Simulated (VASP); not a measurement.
Here is a VASP 6.6.1 calculation.

POSCAR

```
YbOs
1.0
    3.2827883681      0.0000000000      0.0000000000
    0.0000000000      3.2827883681      0.0000000000
    0.0000000000      0.0000000000      3.2827883681
Yb Os
1 1
Direct
    0.0000000000      0.0000000000      0.0000000000
    0.5000000000      0.5000000000      0.5000000000
```

Contents of INCAR.step1:

```
PREC = Accurate
ENCUT = 520
ISMEAR = 0
SIGMA = 0.05
LREAL = False
LASPH = True
NELM = 60
NBANDS = 23
GGA = PE
ALGO = Normal
EDIFF = 1E-4
LWAVE = True
LCHARG = False
```

The input INCAR.step2:

```
PREC = Accurate
ENCUT = 520
EDIFF = 1E-6
ISMEAR = 0
SIGMA = 0.05
LREAL = False
LASPH = True
NELM = 60
ALGO = Normal
ISIF = 2
LWAVE = False
LCHARG = False
METAGGA = R2SCAN
LMIXTAU = True
NBANDS = 23
ISTART = 1
```

Contents of KPOINTS:

```
regular mesh
0
Gamma
  10 10 10
```

Potentials or basis: VASP PAW PBE potentials, release 64 (Yb, Os).

Command:

```bash
$ cat potpaw_PBE.64/Yb/POTCAR potpaw_PBE.64/Os/POTCAR > POTCAR
$ cp INCAR.step1 INCAR
$ mpirun -np 1 vasp_std > vasp.out
$ cp INCAR.step2 INCAR
$ mpirun -np 1 vasp_std > vasp.out
```

What does it give for the band gap on the k mesh?

Zero (band 16 reaches 6.12 eV, above the bottom of band 17 at 4.13 eV).

Predict the pressure.

7.0 GPa.

Caveat: the PAW data sets were made with another functional, which shifts forces and pressure a little; spin-orbit coupling is left out, which moves the levels of the heavy elements; without U or exact exchange the f levels are misplaced, which can close gaps and shift moments and volumes. Spin polarisation is off, so any magnetic state and its effect on volume and gap are missing.

Run time: the r2SCAN single point behind this (2 atoms in its input) needed 87 s of wall time on one MPI rank of Intel Xeon Platinum 8488C (Sapphire Rapids). The host was shared with other jobs, which can slow a run.
